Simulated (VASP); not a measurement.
Wanted: the native input for a VASP 6.6.1 run.

```
Task                   : single point
Functional             : LDA
Potentials or basis    : VASP PAW LDA potentials, release 64 (Mg, S)
Cutoff                 : 600 eV
k mesh                 : 8 × 8 × 8
Occupations            : gaussian, width 0.01 eV
Spin                   : no spin polarisation
Dipole correction      : no
Further INCAR settings : ALGO = Normal; EDIFF = 1e-06; NBANDS = 11
```

The structure of MgS lies in POSCAR:

```
MgS
1.0
    0.0000000000      2.5645966885      2.5645966885
    2.5645966885      0.0000000000      2.5645966885
    2.5645966885      2.5645966885      0.0000000000
Mg S
1 1
Direct
    0.0000000000      0.0000000000      0.0000000000
    0.5000000000      0.5000000000      0.5000000000
```

One way to write it, as run:

INCAR

```
ALGO = Normal
EDIFF = 1E-6
ENCUT = 600
GGA_COMPAT = False
ISIF = 2
ISMEAR = 0
LASPH = True
LCHARG = False
LREAL = False
LWAVE = False
NBANDS = 11
NELM = 120
PREC = Accurate
SIGMA = 0.01
```

KPOINTS

```
k-points
0
Gamma
  8 8 8
```

Potentials or basis: VASP PAW LDA potentials, release 64 (Mg, S).

The run is started by

```sh
$ cat potpaw_LDA.64/Mg/POTCAR potpaw_LDA.64/S/POTCAR > POTCAR
$ mpirun -np 1 vasp_std > vasp.out
```

Results of the run:

```json
{
  "Pressure": "-0.6 GPa",
  "Band gap on the k mesh": "2.65 eV (least direct gap 3.84 eV)"
}
```

Run time: 18 s on 1 thread of Intel Xeon 8259CL, on a shared host, peak memory 0.15 GiB.
